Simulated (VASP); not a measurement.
# LaBRh3 (Pm-3m) in VASP: single point with LDA

Aim: the single point of LaBRh3 with LDA.

Program: VASP 6.6.1. These are calculated values, not measurements. Logs are shortened: lines on timing, memory, paths and dates and some standing lists are left out, and cuts for length are marked.

### Step 1. The cell of the first run

Symmetry: Pm-3m, No. 221, cubic system. Conventional cell: a = 4.242 Å, b = 4.242 Å, c = 4.242 Å, α = 90.00°, β = 90.00°, γ = 90.00°. Within 3.9 Å of La (site symmetry m-3m) lie 12 Rh at 3.00 Å and 8 B at 3.67 Å. B (site symmetry m-3m) has 6 Rh at 2.12 Å within 2.8 Å. Rh (site symmetry 4/mmm) has 2 B at 2.12 Å within 2.8 Å.

### Step 2. Single point, LDA

INCAR

```
ALGO = Normal
EDIFF = 1E-6
ENCUT = 500
GGA = CA
GGA_COMPAT = F
ISIF = 2
ISMEAR = -1
LASPH = T
LCHARG = F
LMAXMIX = 6
LREAL = F
LWAVE = F
NBANDS = 38
NELM = 200
PREC = Accurate
SIGMA = 0.1
```

KPOINTS

```
k-points
0
Gamma
  6 6 6
```

POSCAR

```
LaBRh3
1.0
    4.2420000000      0.0000000000      0.0000000000
    0.0000000000      4.2420000000      0.0000000000
    0.0000000000      0.0000000000      4.2420000000
La B Rh
1 1 3
Direct
    0.0000000000      0.0000000000      0.0000000000
    0.5000000000      0.5000000000      0.5000000000
    0.0000000000      0.5000000000      0.5000000000
    0.5000000000      0.0000000000      0.5000000000
    0.5000000000      0.5000000000      0.0000000000
```

Potentials or basis: VASP PAW LDA potentials, release 64 (La, B, Rh_pv).

Run with:

```sh
$ cat potpaw_LDA.64/La/POTCAR potpaw_LDA.64/B/POTCAR potpaw_LDA.64/Rh_pv/POTCAR > POTCAR
$ mpirun -np 1 vasp_std > vasp.out
```

OUTCAR:

```text
EDIFF = 1E-6
   ENCUT = 500
   GGA = CA
   ISIF = 2
   ISMEAR = -1
   LASPH = T
   LREAL = F
   NELM = 200
   PREC = Accurate

 ion  position               nearest neighbor table
   1  0.000  0.000  0.000-   3 3.00   4 3.00   5 3.00   3 3.00   4 3.00   3 3.00   5 3.00   3 3.00
                             4 3.00   5 3.00   4 3.00   5 3.00
   2  0.500  0.500  0.500-   3 2.12   4 2.12   5 2.12   5 2.12   4 2.12   3 2.12
   3  0.000  0.500  0.500-   2 2.12   2 2.12   4 3.00   5 3.00   1 3.00   5 3.00   1 3.00   4 3.00
                             1 3.00   1 3.00   4 3.00   5 3.00   5 3.00   4 3.00
   4  0.500  0.000  0.500-   2 2.12   2 2.12   3 3.00   5 3.00   1 3.00   5 3.00   1 3.00   3 3.00
                             5 3.00   5 3.00   1 3.00   3 3.00   1 3.00   3 3.00
   5  0.500  0.500  0.000-   2 2.12   2 2.12   3 3.00   4 3.00   1 3.00   3 3.00   4 3.00   1 3.00
                             4 3.00   4 3.00   1 3.00   3 3.00   3 3.00   1 3.00

  LATTYP: Found a simple cubic cell.
 ALAT       =     4.2420000000

  Lattice vectors:

 A1 = (   4.2420000000,   0.0000000000,   0.0000000000)
 A2 = (   0.0000000000,   4.2420000000,   0.0000000000)
 A3 = (   0.0000000000,   0.0000000000,   4.2420000000)

Analysis of symmetry for initial positions (statically):
=====================================================================
 Subroutine PRICEL returns:
 Original cell was already a primitive cell.

 Routine SETGRP: Setting up the symmetry group for a
 simple cubic supercell.

 Subroutine GETGRP returns: Found 48 space group operations
 (whereof 48 operations were pure point group operations)
 out of a pool of 48 trial point group operations.

The static configuration has the point symmetry O_h .

Analysis of symmetry for dynamics (positions and initial velocities):
=====================================================================
 Subroutine PRICEL returns:
 Original cell was already a primitive cell.

 Routine SETGRP: Setting up the symmetry group for a
 simple cubic supercell.

 Subroutine GETGRP returns: Found 48 space group operations
 (whereof 48 operations were pure point group operations)
 out of a pool of 48 trial point group operations.

The dynamic configuration has the point symmetry O_h .

 Subroutine INISYM returns: Found 48 space group operations
[... 95 lines left out ...]
   LASPH  =      T    aspherical Exc in radial PAW
   ENCUT  =  500.0 eV  36.75 Ry    6.06 a.u.   7.73  7.73  7.73*2*pi/ulx,y,z
   NELM   =    200;   NELMIN=  2; NELMDL= -5     # of ELM steps
   EDIFF  = 0.1E-05   stopping-criterion for ELM
   LREAL  =      F    real-space projection
   EDIFFG = 0.1E-04   stopping-criterion for IOM
   NSW    =      0    number of steps for IOM
   IBRION =     -1    ionic relax: 0-MD 1-quasi-New 2-CG
   NFREE  =      0    steps in history (QN), initial steepest desc. (CG)
   ISIF   =      2    stress and relaxation
   ISYM   =      2    0-nonsym 1-usesym 2-fastsym
   POTIM  = 0.5000    time-step for ionic-motion
   TEBEG  =    0.0;   TEEND  =   0.0 temperature during run
   PSTRESS=    0.0 pullay stress
   NELECT =      59.0000    total number of electrons
   NUPDOWN=      -1.0000    fix difference up-down
   EMIN   =  10.00;   EMAX   =-10.00  energy-range for DOS
   EFERMI =   0.00;   METHOD = LEGACY
   ISMEAR =    -1;   SIGMA  =   0.10  broadening in eV -4-tet -1-fermi 0-gaus
   EFERMI_NEDOS =   21; number of points for ismear=-14 and -15
   IALGO  =     38    algorithm
   IMIX   =      4    mixing-type and parameters
     AMIX     =   0.40;   BMIX     =  1.00
     AMIX_MAG =   1.60;   BMIX_MAG =  1.00
  volume/ion in A,a.u.               =      15.27       103.02
  Fermi-wavevector in a.u.,A,eV,Ry     =   1.502409  2.839141 30.711516  2.257233
  Thomas-Fermi vector in A             =   2.613653
   LORBIT       =      0    0 simple, 1 ext, 2 COOP (PROOUT), +10 PAW based schemes
   GGA     = CA    functional components
   LHFCALC =     F    Hartree Fock is set to
   AEXX    =    0.0000 exact exchange contribution
   IVDW    =     0    specifies the selected vdW correction
   LEPSILON=     F    determine dielectric tensor
   LRPA    =     F    only Hartree local field effects (RPA)
 non-spin polarized calculation
  energy-cutoff  :      500.00
  volume of cell :       76.33
 maximum number of plane-waves:      1956
 NGX is ok and might be reduce to    32

 number of electron      58.9999957 magnetization

 Free energy of the ion-electron system (eV)
  ---------------------------------------------------
  ext. energy  EPLUGINS =         0.00000000
  ---------------------------------------------------
  free energy    TOTEN  =       -42.51452541 eV

  energy without entropy =      -42.41163938  energy(sigma->0) =      -42.46308239

 E-fermi :  10.1972     XC(G=0): -12.8875

 val. band max:       10.1898005022   @ k =   0.1667   0.1667   0.0000
 cond. band min:      10.2001284397   @ k =   0.1667   0.0000   0.0000
 fundamental gap:      0.0103279375
 Fermi energy:        10.1972176327

 k-point     1 :       0.0000    0.0000    0.0000
  band No.  band energies     occupation
      1     -35.8359      2.00000
      2     -35.8359      2.00000
      3     -35.8359      2.00000
      4     -35.3895      2.00000
      5     -35.3895      2.00000
      6     -35.3895      2.00000
[... 809 lines left out ...]
     37      13.7497      0.00000
     38      13.7497      0.00000

------------------------ aborting loop because EDIFF is reached ----------------------------------------

  FORCE on cell =-STRESS in cart. coord.  units (eV):
  Direction    XX          YY          ZZ          XY          YZ          ZX
  --------------------------------------------------------------------------------------
  -------------------------------------------------------------------------------------
  Total       -2.8428202     -2.8428202     -2.8428202     -0.0000000     -0.0000000      0.0000000
  in kB      -59.6688925    -59.6688925    -59.6688925     -0.0000000     -0.0000000      0.0000000
  external PRESSURE =     -59.6688925 kB  Pullay stress =       0.0000000 kB

 VOLUME and BASIS-vectors are now :
 -----------------------------------------------------------------------------
  energy-cutoff  :      500.00
  volume of cell :       76.33
      direct lattice vectors                 reciprocal lattice vectors
     4.242000000  0.000000000  0.000000000     0.235737860  0.000000000  0.000000000
     0.000000000  4.242000000  0.000000000     0.000000000  0.235737860  0.000000000
     0.000000000  0.000000000  4.242000000     0.000000000  0.000000000  0.235737860

 POSITION                                       TOTAL-FORCE (eV/Angst)
 -----------------------------------------------------------------------------------
      0.00000      0.00000      0.00000         0.000000      0.000000      0.000000
      2.12100      2.12100      2.12100         0.000000      0.000000      0.000000
      0.00000      2.12100      2.12100         0.000000      0.000000      0.000000
      2.12100      0.00000      2.12100         0.000000      0.000000      0.000000
      2.12100      2.12100      0.00000         0.000000      0.000000      0.000000
 -----------------------------------------------------------------------------------
    total drift:                                0.000000     -0.000000     -0.000000

  FREE ENERGIE OF THE ION-ELECTRON SYSTEM (eV)
  ---------------------------------------------------
  free  energy   TOTEN  =       -42.5145254081 eV

  energy  without entropy=      -42.4116393816  energy(sigma->0) =      -42.46308239
```

stdout:

```text
POSCAR found type information on POSCAR LaB Rh
 POSCAR found :  3 types and       5 ions
 scaLAPACK will be used
 LDA part: xc-table for (Slater(with rela. corr.)+CA(PZ))
 , standard interpolation
 POSCAR, INCAR and KPOINTS ok, starting setup
 FFT: planning ... GRIDC
 FFT: planning ... GRID_SOFT
 FFT: planning ... GRID
 WAVECAR not read
 entering main loop
```

It took 52 s on 1 thread of Intel Xeon (Emerald Rapids), shared host; peak memory 0.19 GiB.

What came out:

```
Free energy            : -42.5145 eV
Pressure               : -6.0 GPa
Band gap on the k mesh : zero (an odd number of electrons rules out a gap without spin polarisation)
```

Caveat: the cell stands under tension; spin-orbit coupling is left out, which moves the levels of the heavy elements.
